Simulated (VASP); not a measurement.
# PtF2 in VASP: single point with PBE

Aim: the single point of PtF2 with PBE.

Everything below comes from runs of VASP 6.6.1. Logs are shortened: lines on timing, memory, paths and dates and some standing lists are left out, and cuts for length are marked.

## 1. The cell of the first run

The typed cell holds 3 atoms: a = 3.759 Å, b = 3.759 Å, c = 3.759 Å, α = 68.83°, β = 68.83°, γ = 68.83°.

The cell was generated, and may not be a known phase.

## 2. Single point, PBE

File INCAR:

```
PREC = Accurate
ENCUT = 600
EDIFF = 1E-6
ISMEAR = 0
SIGMA = 0.15
LREAL = F
LASPH = T
NELM = 120
ALGO = Normal
ISIF = 2
LWAVE = F
LCHARG = F
GGA = PE
NBANDS = 19
GGA_COMPAT = F
```

File KPOINTS:

```
Automatic mesh
0
Gamma
  4 4 4
```

File POSCAR:

```
PtF2
1.0
    2.1245641113      1.2266176594      2.8484502960
   -2.1245641113      1.2266176594      2.8484502960
    0.0000000000     -2.4532353252      2.8484502933
Pt F
1 2
Direct
    0.8684456238      0.8684456238      0.8684456238
    0.1003293409      0.1003293409      0.1003293409
    0.6366109454      0.6366109454      0.6366109454
```

Potentials or basis: VASP PAW PBE potentials, release 64 (Pt, F).

Launch:

```bash
$ cat potpaw_PBE.64/Pt/POTCAR potpaw_PBE.64/F/POTCAR > POTCAR
$ mpirun -np 1 vasp_std > vasp.out
```

OUTCAR:

```text
PREC = Accurate
   ENCUT = 600
   EDIFF = 1E-6
   ISMEAR = 0
   LREAL = F
   LASPH = T
   NELM = 120
   ISIF = 2
   GGA = PE

 ion  position               nearest neighbor table
   1  0.868  0.868  0.868-   3 1.98   2 1.98   2 2.60   2 2.60   2 2.60   3 2.60   3 2.60   3 2.60

   2  0.100  0.100  0.100-   1 1.98   1 2.60   1 2.60   1 2.60
   3  0.637  0.637  0.637-   1 1.98   1 2.60   1 2.60   1 2.60

  LATTYP: Found a trigonal (rhomboedric) cell.
 ALAT       =     3.7592595859
 COS(alpha) =     0.3611997963

  Lattice vectors:

 A1 = (   2.1245641113,   1.2266176594,   2.8484502960)
 A2 = (  -2.1245641113,   1.2266176594,   2.8484502960)
 A3 = (   0.0000000000,  -2.4532353252,   2.8484502933)

Analysis of symmetry for initial positions (statically):
=====================================================================
 Subroutine PRICEL returns:
 Original cell was already a primitive cell.

 Routine SETGRP: Setting up the symmetry group for a
 trigonal (rhombohedral) supercell.

 Subroutine GETGRP returns: Found  6 space group operations
 (whereof  6 operations were pure point group operations)
 out of a pool of 12 trial point group operations.

The static configuration has the point symmetry C_3v.

Analysis of symmetry for dynamics (positions and initial velocities):
=====================================================================
 Subroutine PRICEL returns:
 Original cell was already a primitive cell.

 Routine SETGRP: Setting up the symmetry group for a
 trigonal (rhombohedral) supercell.

 Subroutine GETGRP returns: Found  6 space group operations
 (whereof  6 operations were pure point group operations)
 out of a pool of 12 trial point group operations.

The dynamic configuration has the point symmetry C_3v.

 Subroutine INISYM returns: Found  6 space group operations
 (whereof  6 operations are pure point group operations),
 and found     1 'primitive' translations

----------------------------------------------------------------------------------------

                                     Primitive cell

  volume of cell :      44.5388

  direct lattice vectors                    reciprocal lattice vectors
     2.124564111  1.226617659  2.848450296     0.235342392  0.135874993  0.117022696
    -2.124564111  1.226617659  2.848450296    -0.235342392  0.135874993  0.117022696
     0.000000000 -2.453235325  2.848450293     0.000000000 -0.271749987  0.117022696

  length of vectors
     3.759259586  3.759259586  3.759259586     0.295875593  0.295875593  0.295875593

  position of ions in fractional coordinates (direct lattice)
     0.868445624  0.868445624  0.868445624
     0.100329341  0.100329341  0.100329341
     0.636610945  0.636610945  0.636610945

  ion indices of the primitive-cell ions
   primitive index   ion index
                 1           1
                 2           2
                 3           3

----------------------------------------------------------------------------------------

 KPOINTS: Automatic mesh

Automatic generation of k-mesh.
 Grid dimensions read from file:
 generate k-points for:    4    4    4

 Generating k-lattice:

  Cartesian coordinates                     Fractional coordinates (reciprocal lattice)
     0.058835598  0.033968748  0.029255674     0.250000000 -0.000000000  0.000000000
    -0.058835598  0.033968748  0.029255674    -0.000000000  0.250000000  0.000000000
     0.000000000 -0.067937497  0.029255674     0.000000000  0.000000000  0.250000000

  Length of vectors
     0.073968898  0.073968898  0.073968898

  Shift w.r.t. Gamma in fractional coordinates (k-lattice)
     0.000000000  0.000000000  0.000000000

 Subroutine IBZKPT returns following result:
 ===========================================

 Found     13 irreducible k-points:

 Following reciprocal coordinates:
            Coordinates               Weight
  0.000000  0.000000  0.000000      1.000000
  0.250000  0.000000 -0.000000      6.000000
  0.500000  0.000000 -0.000000      3.000000
  0.250000  0.250000 -0.000000      6.000000
  0.500000  0.250000 -0.000000     12.000000
 -0.250000  0.250000  0.000000      6.000000
  0.500000  0.500000 -0.000000      3.000000
  0.250000  0.250000  0.250000      2.000000
  0.500000  0.250000  0.250000      6.000000
 -0.250000  0.250000  0.250000      6.000000
  0.500000  0.500000  0.250000      6.000000
 -0.250000  0.500000  0.250000      6.000000
  0.500000  0.500000  0.500000      1.000000
   k-points           NKPTS =     13   k-points in BZ     NKDIM =     13   number of bands    NBANDS=     19
   number of dos      NEDOS =    301   number of ions     NIONS =      3
   total plane-waves  NPLWV =  27000
   dimension x,y,z NGX =    30 NGY =   30 NGZ =   30
   dimension x,y,z NGXF=    60 NGYF=   60 NGZF=   60
   ions per type =               1   2
   NGX,Y,Z   is equivalent  to a cutoff of  13.27, 13.27, 13.27 a.u.
   NGXF,Y,Z  is equivalent  to a cutoff of  26.53, 26.53, 26.53 a.u.
 SYSTEM =  unknown system
   PREC   = accura    normal or accurate (medium, high low for compatibility)
   ISTART =      0    job   : 0-new  1-cont  2-samecut
   ICHARG =      2    charge: 1-file 2-atom 10-const
   ISPIN  =      1    spin polarized calculation?
   LNONCOLLINEAR =      F non collinear calculations
   LSORBIT =      F    spin-orbit coupling
   LASPH  =      T    aspherical Exc in radial PAW
   ENCUT  =  600.0 eV  44.10 Ry    6.64 a.u.   7.51  7.51  7.51*2*pi/ulx,y,z
   NELM   =    120;   NELMIN=  2; NELMDL= -5     # of ELM steps
   EDIFF  = 0.1E-05   stopping-criterion for ELM
   LREAL  =      F    real-space projection
   EDIFFG = 0.1E-04   stopping-criterion for IOM
   NSW    =      0    number of steps for IOM
   IBRION =     -1    ionic relax: 0-MD 1-quasi-New 2-CG
   NFREE  =      0    steps in history (QN), initial steepest desc. (CG)
   ISIF   =      2    stress and relaxation
   ISYM   =      2    0-nonsym 1-usesym 2-fastsym
   POTIM  = 0.5000    time-step for ionic-motion
   TEBEG  =    0.0;   TEEND  =   0.0 temperature during run
   PSTRESS=    0.0 pullay stress
   NELECT =      24.0000    total number of electrons
   NUPDOWN=      -1.0000    fix difference up-down
   EMIN   =  10.00;   EMAX   =-10.00  energy-range for DOS
   EFERMI =   0.00;   METHOD = LEGACY
   ISMEAR =     0;   SIGMA  =   0.15  broadening in eV -4-tet -1-fermi 0-gaus
   EFERMI_NEDOS =   21; number of points for ismear=-14 and -15
   IALGO  =     38    algorithm
   IMIX   =      4    mixing-type and parameters
     AMIX     =   0.40;   BMIX     =  1.00
     AMIX_MAG =   1.60;   BMIX_MAG =  1.00
  volume/ion in A,a.u.               =      14.85       100.19
  Fermi-wavevector in a.u.,A,eV,Ry     =   1.332188  2.517471 24.146606  1.774725
  Thomas-Fermi vector in A             =   2.461142
   LORBIT       =      0    0 simple, 1 ext, 2 COOP (PROOUT), +10 PAW based schemes
   GGA     = PE    functional components
   LHFCALC =     F    Hartree Fock is set to
   AEXX    =    0.0000 exact exchange contribution
   IVDW    =     0    specifies the selected vdW correction
   LEPSILON=     F    determine dielectric tensor
   LRPA    =     F    only Hartree local field effects (RPA)
 non-spin polarized calculation
 Gauss-broadening in eV      SIGMA  =   0.15
  energy-cutoff  :      600.00
  volume of cell :       44.54
 maximum number of plane-waves:      1505
   NGX = 15   NGY = 15   NGZ = 15

 number of electron      23.9999991 magnetization

 Free energy of the ion-electron system (eV)
  ---------------------------------------------------
  ext. energy  EPLUGINS =         0.00000000
  ---------------------------------------------------
  free energy    TOTEN  =       -11.22090843 eV

  energy without entropy =      -11.19544923  energy(sigma->0) =      -11.20817883

 E-fermi :   2.4534     XC(G=0):  -9.9389

 val. band max:        2.3999107412   @ k =   0.5000   0.2500   0.2500
 cond. band min:       2.7538233825   @ k =   0.5000   0.0000  -0.0000
 fundamental gap:      0.3539126412
 Fermi energy:         2.4534129470

 k-point     1 :       0.0000    0.0000    0.0000
  band No.  band energies     occupation
      1     -21.3752      2.00000
      2     -20.4879      2.00000
      3      -4.7586      2.00000
      4      -3.7195      2.00000
      5      -3.7195      2.00000
      6      -2.2505      2.00000
[... 11 lines left out ...]
     18      17.2542      0.00000
     19      20.9398      0.00000

 k-point     2 :       0.2500    0.0000   -0.0000
  band No.  band energies     occupation
      1     -21.2548      2.00000
      2     -20.5906      2.00000
      3      -4.5749      2.00000
      4      -3.6381      2.00000
      5      -3.2830      2.00000
      6      -2.5434      2.00000
[... 11 lines left out ...]
     18      18.9040      0.00000
     19      19.3627      0.00000

 k-point     3 :       0.5000    0.0000   -0.0000
  band No.  band energies     occupation
      1     -21.0840      2.00000
      2     -20.7422      2.00000
      3      -4.4086      2.00000
      4      -3.5697      2.00000
      5      -2.7048      2.00000
      6      -2.6858      2.00000
[... 11 lines left out ...]
     18      18.2191      0.00000
     19      19.1944      0.00000

 k-point     4 :       0.2500    0.2500   -0.0000
  band No.  band energies     occupation
      1     -21.1844      2.00000
      2     -20.6425      2.00000
      3      -4.4152      2.00000
      4      -3.4912      2.00000
      5      -3.4355      2.00000
      6      -2.6996      2.00000
[... 11 lines left out ...]
     18      16.4939      0.00000
     19      20.2310      0.00000

 k-point     5 :       0.5000    0.2500   -0.0000
  band No.  band energies     occupation
      1     -21.0188      2.00000
      2     -20.7832      2.00000
      3      -4.4784      2.00000
      4      -3.5729      2.00000
      5      -3.0899      2.00000
      6      -2.6290      2.00000
[... 11 lines left out ...]
     18      16.0233      0.00000
     19      19.2766      0.00000

 k-point     6 :      -0.2500    0.2500    0.0000
  band No.  band energies     occupation
      1     -21.1283      2.00000
      2     -20.6931      2.00000
      3      -4.5445      2.00000
      4      -3.5967      2.00000
      5      -2.7842      2.00000
      6      -2.6463      2.00000
[... 11 lines left out ...]
     18      17.1144      0.00000
     19      19.4812      0.00000

 k-point     7 :       0.5000    0.5000   -0.0000
  band No.  band energies     occupation
      1     -20.8988      2.00000
      2     -20.8785      2.00000
      3      -4.7124      2.00000
      4      -3.2681      2.00000
      5      -3.0859      2.00000
      6      -2.9575      2.00000
[... 11 lines left out ...]
     18      15.3819      0.00000
     19      19.3989      0.00000

 k-point     8 :       0.2500    0.2500    0.2500
  band No.  band energies     occupation
      1     -21.1517      2.00000
      2     -20.6637      2.00000
      3      -4.2186      2.00000
      4      -3.1999      2.00000
      5      -3.1999      2.00000
      6      -3.0832      2.00000
[... 11 lines left out ...]
     18      18.4135      0.00000
     19      18.4135      0.00000

 k-point     9 :       0.5000    0.2500    0.2500
  band No.  band energies     occupation
      1     -21.0004      2.00000
      2     -20.7873      2.00000
      3      -4.3857      2.00000
      4      -3.2939      2.00000
      5      -3.1205      2.00000
      6      -2.5089      2.00000
[... 11 lines left out ...]
     18      16.8991      0.00000
     19      18.1146      0.00000

 k-point    10 :      -0.2500    0.2500    0.2500
  band No.  band energies     occupation
      1     -21.0545      2.00000
      2     -20.7451      2.00000
      3      -4.4728      2.00000
      4      -3.4900      2.00000
      5      -3.3852      2.00000
      6      -2.3217      2.00000
[... 11 lines left out ...]
     18      15.9202      0.00000
     19      20.2474      0.00000

 k-point    11 :       0.5000    0.5000    0.2500
  band No.  band energies     occupation
      1     -20.9144      2.00000
      2     -20.8483      2.00000
      3      -4.5884      2.00000
      4      -3.1138      2.00000
      5      -2.9353      2.00000
      6      -2.8523      2.00000
[... 11 lines left out ...]
     18      15.7287      0.00000
     19      18.6097      0.00000

 k-point    12 :      -0.2500    0.5000    0.2500
  band No.  band energies     occupation
      1     -20.9439      2.00000
      2     -20.8331      2.00000
      3      -4.5427      2.00000
      4      -3.6350      2.00000
      5      -3.0485      2.00000
      6      -2.6458      2.00000
[... 11 lines left out ...]
     18      17.2377      0.00000
     19      18.5157      0.00000

 k-point    13 :       0.5000    0.5000    0.5000
  band No.  band energies     occupation
      1     -20.9157      2.00000
      2     -20.8324      2.00000
      3      -4.5724      2.00000
      4      -2.6168      2.00000
      5      -2.4685      2.00000
      6      -2.4685      2.00000
[... 11 lines left out ...]
     18      17.5413      0.00000
     19      17.5413      0.00000

------------------------ aborting loop because EDIFF is reached ----------------------------------------

  FORCE on cell =-STRESS in cart. coord.  units (eV):
  Direction    XX          YY          ZZ          XY          YZ          ZX
  --------------------------------------------------------------------------------------
  -------------------------------------------------------------------------------------
  Total       -0.1379203     -0.1379203      0.6244742     -0.0000000     -0.0000000      0.0000000
  in kB       -4.9613505     -4.9613505     22.4639512     -0.0000000     -0.0000000      0.0000000
  external PRESSURE =       4.1804167 kB  Pullay stress =       0.0000000 kB

 VOLUME and BASIS-vectors are now :
 -----------------------------------------------------------------------------
  energy-cutoff  :      600.00
  volume of cell :       44.54
      direct lattice vectors                 reciprocal lattice vectors
     2.124564111  1.226617659  2.848450296     0.235342392  0.135874993  0.117022696
    -2.124564111  1.226617659  2.848450296    -0.235342392  0.135874993  0.117022696
     0.000000000 -2.453235325  2.848450293     0.000000000 -0.271749987  0.117022696

 POSITION                                       TOTAL-FORCE (eV/Angst)
 -----------------------------------------------------------------------------------
      0.00000     -0.00000      7.42117         0.000000     -0.000000      0.005090
      0.00000     -0.00000      0.85735         0.000000     -0.000000      0.139471
      0.00000     -0.00000      5.44006         0.000000      0.000000     -0.144561
 -----------------------------------------------------------------------------------
    total drift:                               -0.000000     -0.000000      0.000187

  FREE ENERGIE OF THE ION-ELECTRON SYSTEM (eV)
  ---------------------------------------------------
  free  energy   TOTEN  =       -11.2209084286 eV

  energy  without entropy=      -11.1954492280  energy(sigma->0) =      -11.20817883
```

Wall time 12 s (1 thread of Intel Xeon Platinum 8375C at 2.90GHz (Ice Lake), shared host); peak memory 0.17 GiB.

Results:

| Quantity | Value |
| --- | --- |
| Free energy | -11.2209 eV |
| Pressure | 0.4 GPa |
| Largest force | 0.145 eV/Å |
| Band gap on the k mesh | zero (bands 12 and 13 overlap by 0.62 eV) |

Forces in eV/Å, atoms in the order of the input:
```
Pt   0.000  0.000  0.005
F    0.000  0.000  0.139
F    0.000  0.000 -0.145
```

Levels at points of the mesh, in eV from the Fermi level:
| k point | band 10 | band 11 | band 12 | band 13 | band 14 | band 15 |
| --- | --- | --- | --- | --- | --- | --- |
| (0.00, 0.00, 0.00) | -1.20 | -0.30 | 0.44 | 0.44 | 2.97 | 9.88 |
| (0.50, 0.00, 0.00) | -1.06 | -0.81 | 0.30 | 0.83 | 4.87 | 6.36 |
| (0.50, 0.50, 0.00) | -1.06 | -0.95 | -0.39 | 0.65 | 6.13 | 7.37 |
| (0.50, 0.50, 0.50) | -1.22 | -0.81 | -0.13 | -0.13 | 6.43 | 7.31 |

Caveat: the k points lie up to 0.46 Å⁻¹ apart, too coarse for converged energies and pressures of a metal; spin-orbit coupling is left out, which moves the levels of the heavy elements.

The gap in the log of VASP goes by the Fermi energy; the results here count the filled bands.